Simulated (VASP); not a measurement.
# TiC (Fm-3m) in VASP: further runs

The runs below take TiC through single point, with PBE.

Everything below comes from runs of VASP 6.6.1. Logs are shortened: lines on timing, memory, paths and dates and some standing lists are left out, and cuts for length are marked.

**1. The cell of the first run**

Symmetry: Fm-3m, No. 225, cubic system. The conventional cell has a = 4.300 Å, b = 4.300 Å, c = 4.300 Å, α = 90.00°, β = 90.00°, γ = 90.00°. Ti (site symmetry m-3m) has 6 C at 2.15 Å within 2.8 Å. Within 2.8 Å of C (site symmetry m-3m) lie 6 Ti at 2.15 Å.

**2. Single point, PBE**

Contents of INCAR:

```
  ALGO = Normal
  EDIFF = 1E-6
  ENCUT = 600
  GGA = PE
  GGA_COMPAT = False
  ISIF = 2
  ISMEAR = 0
  LASPH = True
  LCHARG = False
  LREAL = False
  LWAVE = False
  NBANDS = 15
  NELM = 120
  PREC = Accurate
  SIGMA = 0.1
```

Contents of KPOINTS:

```
k-points
0
Gamma
  8 8 8
```

Contents of POSCAR:

```
TiC
1.0
    0.0000000000      2.1500000000      2.1500000000
    2.1500000000      0.0000000000      2.1500000000
    2.1500000000      2.1500000000      0.0000000000
Ti C
1 1
Direct
    0.0000000000      0.0000000000      0.0000000000
    0.5000000000      0.5000000000      0.5000000000
```

Potentials or basis: VASP PAW PBE potentials, release 64 (Ti_sv, C).

Started as:

```
$ cat potpaw_PBE.64/Ti_sv/POTCAR potpaw_PBE.64/C/POTCAR > POTCAR
$ mpirun -np 1 vasp_std > vasp.out
```

OUTCAR:

```text
EDIFF = 1E-6
   ENCUT = 600
   GGA = PE
   ISIF = 2
   ISMEAR = 0
   LASPH = True
   LREAL = False
   NELM = 120
   PREC = Accurate

 ion  position               nearest neighbor table
   1  0.000  0.000  0.000-   2 2.15   2 2.15   2 2.15   2 2.15   2 2.15   2 2.15
   2  0.500  0.500  0.500-   1 2.15   1 2.15   1 2.15   1 2.15   1 2.15   1 2.15

  LATTYP: Found a face centered cubic cell.
 ALAT       =     4.3000000000

  Lattice vectors:

 A1 = (   0.0000000000,   2.1500000000,   2.1500000000)
 A2 = (   2.1500000000,   0.0000000000,   2.1500000000)
 A3 = (   2.1500000000,   2.1500000000,   0.0000000000)

Analysis of symmetry for initial positions (statically):
=====================================================================
 Subroutine PRICEL returns:
 Original cell was already a primitive cell.

 Routine SETGRP: Setting up the symmetry group for a
 face centered cubic supercell.

 Subroutine GETGRP returns: Found 48 space group operations
 (whereof 48 operations were pure point group operations)
 out of a pool of 48 trial point group operations.

The static configuration has the point symmetry O_h .

Analysis of symmetry for dynamics (positions and initial velocities):
=====================================================================
 Subroutine PRICEL returns:
 Original cell was already a primitive cell.

 Routine SETGRP: Setting up the symmetry group for a
 face centered cubic supercell.

 Subroutine GETGRP returns: Found 48 space group operations
 (whereof 48 operations were pure point group operations)
 out of a pool of 48 trial point group operations.

The dynamic configuration has the point symmetry O_h .

 Subroutine INISYM returns: Found 48 space group operations
 (whereof 48 operations are pure point group operations),
 and found     1 'primitive' translations

----------------------------------------------------------------------------------------

                                     Primitive cell

  volume of cell :      19.8767

  direct lattice vectors                    reciprocal lattice vectors
     0.000000000  2.150000000  2.150000000    -0.232558140  0.232558140  0.232558140
     2.150000000  0.000000000  2.150000000     0.232558140 -0.232558140  0.232558140
     2.150000000  2.150000000  0.000000000     0.232558140  0.232558140 -0.232558140

  length of vectors
     3.040559159  3.040559159  3.040559159     0.402802513  0.402802513  0.402802513

  position of ions in fractional coordinates (direct lattice)
     0.000000000  0.000000000  0.000000000
     0.500000000  0.500000000  0.500000000

  ion indices of the primitive-cell ions
   primitive index   ion index
                 1           1
                 2           2

----------------------------------------------------------------------------------------

 KPOINTS: k-points

Automatic generation of k-mesh.
 Grid dimensions read from file:
 generate k-points for:    8    8    8

 Generating k-lattice:

  Cartesian coordinates                     Fractional coordinates (reciprocal lattice)
    -0.029069767  0.029069767  0.029069767     0.125000000  0.000000000  0.000000000
     0.029069767 -0.029069767  0.029069767     0.000000000  0.125000000  0.000000000
     0.029069767  0.029069767 -0.029069767     0.000000000  0.000000000  0.125000000

  Length of vectors
     0.050350314  0.050350314  0.050350314

  Shift w.r.t. Gamma in fractional coordinates (k-lattice)
     0.000000000  0.000000000  0.000000000

 Subroutine IBZKPT returns following result:
 ===========================================

 Found     29 irreducible k-points:

 Following reciprocal coordinates:
            Coordinates               Weight
  0.000000  0.000000  0.000000      1.000000
  0.125000  0.000000  0.000000      8.000000
  0.250000  0.000000  0.000000      8.000000
  0.375000  0.000000  0.000000      8.000000
  0.500000  0.000000  0.000000      4.000000
  0.125000  0.125000  0.000000      6.000000
[... 16 lines left out ...]
  0.500000  0.250000  0.125000     48.000000
 -0.375000  0.250000  0.125000     24.000000
 [... further k-points ...]
   k-points           NKPTS =     29   k-points in BZ     NKDIM =     29   number of bands    NBANDS=     15
   number of dos      NEDOS =    301   number of ions     NIONS =      2
   total plane-waves  NPLWV =  13824
   dimension x,y,z NGX =    24 NGY =   24 NGZ =   24
   dimension x,y,z NGXF=    48 NGYF=   48 NGZF=   48
   ions per type =               1   1
   NGX,Y,Z   is equivalent  to a cutoff of  13.12, 13.12, 13.12 a.u.
   NGXF,Y,Z  is equivalent  to a cutoff of  26.24, 26.24, 26.24 a.u.
 SYSTEM =  unknown system
   PREC   = accura    normal or accurate (medium, high low for compatibility)
   ISTART =      0    job   : 0-new  1-cont  2-samecut
   ICHARG =      2    charge: 1-file 2-atom 10-const
   ISPIN  =      1    spin polarized calculation?
   LNONCOLLINEAR =      F non collinear calculations
   LSORBIT =      F    spin-orbit coupling
   LASPH  =      T    aspherical Exc in radial PAW
   ENCUT  =  600.0 eV  44.10 Ry    6.64 a.u.   6.07  6.07  6.07*2*pi/ulx,y,z
   NELM   =    120;   NELMIN=  2; NELMDL= -5     # of ELM steps
   EDIFF  = 0.1E-05   stopping-criterion for ELM
   LREAL  =      F    real-space projection
   EDIFFG = 0.1E-04   stopping-criterion for IOM
   NSW    =      0    number of steps for IOM
   IBRION =     -1    ionic relax: 0-MD 1-quasi-New 2-CG
   NFREE  =      0    steps in history (QN), initial steepest desc. (CG)
   ISIF   =      2    stress and relaxation
   ISYM   =      2    0-nonsym 1-usesym 2-fastsym
   POTIM  = 0.5000    time-step for ionic-motion
   TEBEG  =    0.0;   TEEND  =   0.0 temperature during run
   PSTRESS=    0.0 pullay stress
   NELECT =      16.0000    total number of electrons
   NUPDOWN=      -1.0000    fix difference up-down
   EMIN   =  10.00;   EMAX   =-10.00  energy-range for DOS
   EFERMI =   0.00;   METHOD = LEGACY
   ISMEAR =     0;   SIGMA  =   0.10  broadening in eV -4-tet -1-fermi 0-gaus
   EFERMI_NEDOS =   21; number of points for ismear=-14 and -15
   IALGO  =     38    algorithm
   IMIX   =      4    mixing-type and parameters
     AMIX     =   0.40;   BMIX     =  1.00
     AMIX_MAG =   1.60;   BMIX_MAG =  1.00
  volume/ion in A,a.u.               =       9.94        67.07
  Fermi-wavevector in a.u.,A,eV,Ry     =   1.522882  2.877830 31.554234  2.319171
  Thomas-Fermi vector in A             =   2.631401
   LORBIT       =      0    0 simple, 1 ext, 2 COOP (PROOUT), +10 PAW based schemes
   GGA     = PE    functional components
   LHFCALC =     F    Hartree Fock is set to
   AEXX    =    0.0000 exact exchange contribution
   IVDW    =     0    specifies the selected vdW correction
   LEPSILON=     F    determine dielectric tensor
   LRPA    =     F    only Hartree local field effects (RPA)
 non-spin polarized calculation
 Gauss-broadening in eV      SIGMA  =   0.10
  energy-cutoff  :      600.00
  volume of cell :       19.88
 maximum number of plane-waves:       684
   NGX = 13   NGY = 13   NGZ = 13

 number of electron      16.0000003 magnetization

 Free energy of the ion-electron system (eV)
  ---------------------------------------------------
  ext. energy  EPLUGINS =         0.00000000
  ---------------------------------------------------
  free energy    TOTEN  =       -18.69912257 eV

  energy without entropy =      -18.69728639  energy(sigma->0) =      -18.69820448

 E-fermi :   9.6311     XC(G=0): -12.8109

 val. band max:        9.4309908745   @ k =   0.3750   0.3750   0.0000
 cond. band min:       9.6564088494   @ k =   0.5000   0.5000   0.0000
 fundamental gap:      0.2254179749
 Fermi energy:         9.6310664708

 k-point     1 :       0.0000    0.0000    0.0000
  band No.  band energies     occupation
      1     -46.8559      2.00000
      2     -22.8685      2.00000
      3     -22.8685      2.00000
      4     -22.8685      2.00000
      5      -2.8254      2.00000
      6      10.3718      0.00000
      7      10.3718      0.00000
      8      10.3718      0.00000
      9      11.3799      0.00000
     10      11.3799      0.00000
     11      11.3799      0.00000
     12      11.4299      0.00000
     13      11.4299      0.00000
     14      20.4803      0.00000
     15      23.7907      0.00000

 k-point     2 :       0.1250    0.0000    0.0000
  band No.  band energies     occupation
      1     -46.8442      2.00000
      2     -22.9501      2.00000
      3     -22.8761      2.00000
      4     -22.8761      2.00000
      5      -2.4676      2.00000
      6       9.0272      2.00000
      7       9.3768      1.99968
      8       9.3768      1.99968
      9      10.8012      0.00000
     10      10.8012      0.00000
     11      11.9704      0.00000
     12      13.5242      0.00000
     13      13.5242      0.00000
     14      21.0217      0.00000
     15      23.8883      0.00000

 k-point     3 :       0.2500    0.0000    0.0000
  band No.  band energies     occupation
      1     -46.8158      2.00000
      2     -23.1428      2.00000
      3     -22.8943      2.00000
      4     -22.8943      2.00000
      5      -1.4826      2.00000
      6       6.8974      2.00000
      7       7.9357      2.00000
      8       7.9357      2.00000
      9      11.4781      0.00000
     10      11.4781      0.00000
     11      12.5743      0.00000
     12      15.6524      0.00000
     13      15.6524      0.00000
     14      20.9902      0.00000
     15      24.2903      0.00000
[... 343 lines left out ...]
 k-point    23 :       0.5000    0.2500    0.1250
  band No.  band energies     occupation
      1     -46.7717      2.00000
      2     -23.2805      2.00000
      3     -23.0455      2.00000
      4     -22.9500      2.00000
      5      -0.0274      2.00000
      6       5.1572      2.00000
      7       6.8950      2.00000
      8       7.3484      2.00000
      9      11.5887      0.00000
     10      12.8554      0.00000
     11      13.6201      0.00000
     12      15.1371      0.00000
     13      17.2230      0.00000
     14      21.4270      0.00000
     15      23.9579      0.00000

 k-point    24 :      -0.3750    0.2500    0.1250
  band No.  band energies     occupation
      1     -46.7622      2.00000
      2     -23.3240      2.00000
      3     -23.0590      2.00000
      4     -22.9661      2.00000
      5       0.4166      2.00000
      6       4.7456      2.00000
      7       6.6275      2.00000
      8       7.1214      2.00000
      9      12.3523      0.00000
     10      12.5127      0.00000
     11      13.5743      0.00000
     12      16.2541      0.00000
     13      16.6591      0.00000
     14      20.8287      0.00000
     15      24.1150      0.00000

 [... further k-points ...]
[... 5 lines left out ...]
  --------------------------------------------------------------------------------------
  -------------------------------------------------------------------------------------
  Total        0.7597314      0.7597314      0.7597314      0.0000000     -0.0000000      0.0000000
  in kB       61.2386048     61.2386048     61.2386048      0.0000000     -0.0000000      0.0000000
  external PRESSURE =      61.2386048 kB  Pullay stress =       0.0000000 kB

 VOLUME and BASIS-vectors are now :
 -----------------------------------------------------------------------------
  energy-cutoff  :      600.00
  volume of cell :       19.88
      direct lattice vectors                 reciprocal lattice vectors
     0.000000000  2.150000000  2.150000000    -0.232558140  0.232558140  0.232558140
     2.150000000  0.000000000  2.150000000     0.232558140 -0.232558140  0.232558140
     2.150000000  2.150000000  0.000000000     0.232558140  0.232558140 -0.232558140

 POSITION                                       TOTAL-FORCE (eV/Angst)
 -----------------------------------------------------------------------------------
      0.00000      0.00000      0.00000        -0.000000      0.000000      0.000000
      2.15000      2.15000      2.15000         0.000000     -0.000000     -0.000000
 -----------------------------------------------------------------------------------
    total drift:                                0.000000     -0.000000     -0.000000

  FREE ENERGIE OF THE ION-ELECTRON SYSTEM (eV)
  ---------------------------------------------------
  free  energy   TOTEN  =       -18.6991225743 eV

  energy  without entropy=      -18.6972863862  energy(sigma->0) =      -18.69820448
```

Run time: 11 s. Hardware: 1 thread of Intel Xeon 8481C, shared host; peak memory 0.14 GiB.

Results:

- Free energy: -18.6991 eV
- Pressure: 6.1 GPa
- Band gap on the k mesh: zero (bands 8 and 9 overlap by 1.11 eV)

Caveat: the cell stands under pressure.

**3. Single point, PBE**

This run uses another cell than the first one, of 10.17 Å³/atom.

Contents of INCAR:

```
SYSTEM = TiC
PREC     = Accurate       ! precision mode
ENCUT    = 600            ! plane-wave cutoff, eV
EDIFF    = 1E-6           ! SCF threshold, eV
ISMEAR   = 0              ! smearing method
SIGMA    = 0.1            ! smearing width, eV
LREAL    = .FALSE.        ! projectors in reciprocal space
LASPH    = .TRUE.         ! aspherical terms in the spheres
NELM     = 120            ! most SCF steps
ALGO     = Normal         ! electronic algorithm
ISIF     = 2              ! what is computed and relaxed
LWAVE    = .FALSE.        ! write WAVECAR
LCHARG   = .FALSE.        ! write CHGCAR
GGA      = PE             ! functional
NBANDS   = 15             ! bands
GGA_COMPAT= .FALSE.
```

Contents of KPOINTS:

```
regular mesh
0
G
  16 16 16
  0 0 0
```

Contents of POSCAR:

```
TiC
1.0
    0.0000000000      2.1662958875      2.1662958875
    2.1662958875      0.0000000000      2.1662958875
    2.1662958875      2.1662958875      0.0000000000
Ti C
1 1
Direct
    0.0000000000      0.0000000000      0.0000000000
    0.5000000000      0.5000000000      0.5000000000
```

Potentials or basis: VASP PAW PBE potentials, release 64 (Ti_sv, C).

Started as:

```
$ cat potpaw_PBE.64/Ti_sv/POTCAR potpaw_PBE.64/C/POTCAR > POTCAR
$ mpirun -np 1 vasp_std > vasp.out
```

Run time: 19 s. Hardware: 1 thread of Intel Xeon 8481C, shared host; peak memory 0.18 GiB.

It converged, with:

```yaml
Free_energy: -18.7101 eV
Pressure: 0.1 GPa
Band_gap_on_the_k_mesh: zero (bands 8 and 9 overlap by 1.10 eV)
```

Levels at points of the mesh, in eV from the Fermi level:
```tsv
k point	band 5	band 6	band 7	band 8	band 9	band 10	band 11	band 12
(0.00, 0.00, 0.00)	-12.39	0.70	0.70	0.70	1.68	1.68	1.68	1.72
(0.50, 0.00, 0.00)	-8.91	-5.83	-2.89	-2.89	2.92	2.92	4.10	8.15
(0.50, 0.50, 0.00)	-10.11	-3.42	-1.61	-0.03	-0.03	2.71	3.52	3.52
```

The gap in the log of VASP goes by the Fermi energy; the results here count the filled bands.